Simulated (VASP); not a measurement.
## GaP: single point with PBE

The system is GaP.

```xyz
2
Lattice="3.1864 0.0000 0.0000 0.0000 3.1864 0.0000 0.0000 0.0000 3.1864" Properties=species:S:1:pos:R:3 pbc="T T T"
Ga    0.0000    0.0000    0.0000
P     1.5932    1.5932    1.5932
```

```json
{
 "Program": "VASP 6.6.1",
 "Task": "single point",
 "Functional": "PBE",
 "Potentials or basis": "VASP PAW PBE potentials, release 64 (Ga_d, P)",
 "Cutoff": "500 eV",
 "k mesh": "6 × 6 × 6",
 "Occupations": "fermi-dirac, width 0.02 eV",
 "Spin": "no spin polarisation"
}
```

```
Pressure               : 2.8 GPa
Band gap on the k mesh : zero (bands 9 and 10 overlap by 3.08 eV)
```

Levels at points of the mesh, in eV from the Fermi level:
| k point | band 7 | band 8 | band 9 | band 10 | band 11 | band 12 |
| --- | --- | --- | --- | --- | --- | --- |
| (0.00, 0.00, 0.00) | -0.78 | -0.69 | -0.69 | -0.69 | 4.49 | 4.49 |
| (0.50, 0.00, 0.00) | -8.72 | 1.33 | 1.33 | 3.72 | 4.17 | 5.09 |
| (0.50, 0.50, 0.00) | -5.63 | -5.63 | -4.63 | 2.20 | 7.86 | 7.86 |
| (0.50, 0.50, 0.50) | -2.81 | -2.81 | -2.81 | -1.29 | -0.67 | -0.67 |

Wall time 6 s on 1 thread of AMD EPYC 7R43 64-Core Processor (Zen 3) (shared host), peak memory 0.1 GiB.

Caveat: the structure was generated, so it needn't be the stable form of GaP.
